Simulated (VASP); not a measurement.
Crystal: AgI.

```xyz
2
Lattice="0.0000 3.2365 3.2365 3.2365 0.0000 3.2365 3.2365 3.2365 0.0000" Properties=species:S:1:pos:R:3 pbc="T T T"
I     4.8548    4.8548    4.8548
Ag    0.0000    0.0000    0.0000
```

Program: VASP 6.6.1. Alike in all runs: no spin polarisation; cell as given.

Problem. Order these runs on this cell by their band gap on the k mesh, lowest first.
A. level LAK; potentials or basis VASP PAW PBE potentials, release 64 (I, Ag); k mesh 12 × 12 × 12; cutoff (eV) 650; smearing gaussian 0.03 eV; tolerance level tight; purpose levels
B. level LDA; potentials or basis VASP PAW LDA potentials, release 64 (I, Ag); k mesh 7 × 7 × 7; cutoff (eV) 500; smearing fermi-dirac 0.05 eV; dipole correction no
C. level RPBE; potentials or basis VASP PAW PBE potentials, release 64 (I, Ag); k mesh 8 × 8 × 8; cutoff (eV) 500; smearing gaussian 0.03 eV; tolerance level standard; purpose bands; route fixed density (ICHARG 11)

Solution. B (1.09 eV), C (1.53 eV), A (1.93 eV).

Caveats: spin-orbit coupling is left out, which moves the levels of the heavy elements.

A k mesh can miss the band edges, odd and even meshes differently.

Wall times with 2 atoms in the input: LDA single point, 32 s on one MPI rank of Intel Xeon 8259CL; LAK single point, 3.9 min on one MPI rank of Intel Xeon 6975P-C (Granite Rapids); RPBE band structure, 8.6 min on one MPI rank of Intel Xeon Platinum 8488C (Sapphire Rapids). Each time covers all that its run computed. The hosts were shared with other jobs, which can slow a run.
